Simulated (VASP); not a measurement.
**Be: relaxation of cell and atoms with PBE**

Crystal: Be.

```
Be
1.0
     2.07000    0.00000    0.00000
     0.00000    2.07000    0.00000
     0.00000    0.00000    2.07000
Be
1
Direct
  0.00000 0.00000 0.00000
```

This isn't the form of Be at room conditions, which is hcp.

```
Program                : VASP 6.6.1
Task                   : relaxation of cell and atoms
Functional             : PBE
Potentials or basis    : VASP PAW PBE potentials, release 64 (Be)
Cutoff                 : 600 eV
k mesh                 : 19 × 19 × 19
Occupations            : fermi-dirac, width 0.05 eV
Spin                   : no spin polarisation
Dipole correction      : no
Further INCAR settings : ALGO = Normal; EDIFF = 1e-07; IBRION = 2; EDIFFG = -0.02; NSW = 50; ISIF = 3
```

```json
{"Relaxed volume": "10.28 Å³/atom", "Relaxed cell": "a = 2.175 Å, b = 2.175 Å, c = 2.175 Å, α = 90.00°, β = 90.00°, γ = 90.00°", "Space group after relaxing (to 0.1 Å)": "Pm-3m (No. 221)", "Energy gained by relaxing": "55.6 meV/atom", "Ionic steps": "4", "Pressure after relaxing": "0.0 GPa", "Band gap on the k mesh": "zero (bands 1 and 2 overlap by 6.66 eV)"}
```

Step by step:
| step | energy change (eV) | largest force (eV/Å) | pressure (GPa) | volume (Å³) |
| --- | --- | --- | --- | --- |
| 1 | 0.0000 | 0.0000 | 14.04 | 8.87 |
| 2 | -0.0522 | 0.0000 | 2.97 | 9.91 |
| 3 | -0.0555 | 0.0000 | -0.42 | 10.34 |
| 4 | -0.0556 | 0.0000 | -0.01 | 10.28 |

Final structure:
```cif
data_structure
_symmetry_space_group_name_H-M 'P 1'
_symmetry_Int_Tables_number 1
_cell_length_a 2.1746
_cell_length_b 2.1746
_cell_length_c 2.1746
_cell_angle_alpha 90.000
_cell_angle_beta 90.000
_cell_angle_gamma 90.000
_cell_volume 10.28
loop_
_atom_site_label
_atom_site_type_symbol
_atom_site_fract_x
_atom_site_fract_y
_atom_site_fract_z
_atom_site_occupancy
Be1 Be 0.00000 0.00000 0.00000 1
```

Levels at points of the mesh, in eV from the Fermi level:
```
           k point  band 1  band 2  band 3  band 4  band 5
(0.00, 0.00, 0.00)   -9.64   13.54   13.54   13.54   19.21
```

Run time: 12 s on 1 thread of Intel Xeon 8481C, on a shared host, peak memory 0.12 GiB.

Caveat: the volume moved by over 15 % at a fixed basis, so the end points are rough.
